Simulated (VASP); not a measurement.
As:

```
As
1.0
     1.88080    1.08588    3.51406
    -1.88080    1.08588    3.51406
     0.00000   -2.17176    3.51406
As
2
Direct
  0.22600 0.22600 0.22600
  0.77400 0.77400 0.77400
```

Program: VASP 6.6.1. Alike in all runs: task single point; potentials or basis VASP PAW PBE potentials, release 64 (As); no spin polarisation; cell as given; k mesh 5 × 5 × 5; cutoff (eV) 520; smearing fermi-dirac 0.05 eV.

Order these runs on this cell by their pressure, lowest first.
A. level B3LYP; share of exact exchange 0.2
B. level PBEsol-based global hybrid with 25 % exact exchange; share of exact exchange 0.25
C. level PBE0; share of exact exchange 0.25

B (-2.0 GPa), C (0.2 GPa), A (5.7 GPa).

Caveats: the PAW data sets were made with another functional, which shifts forces and pressure a little; the cell stands under pressure (at least some runs).

Timing: 3 timed runs behind this (inputs of 2 atoms) took 18 to 26 min of wall time each, on one MPI rank of virtual AMD Turin. Of these: B3LYP single point, 18 min; PBE0 single point, 23 min. This isn't a like-for-like benchmark. The hosts were shared with other jobs.
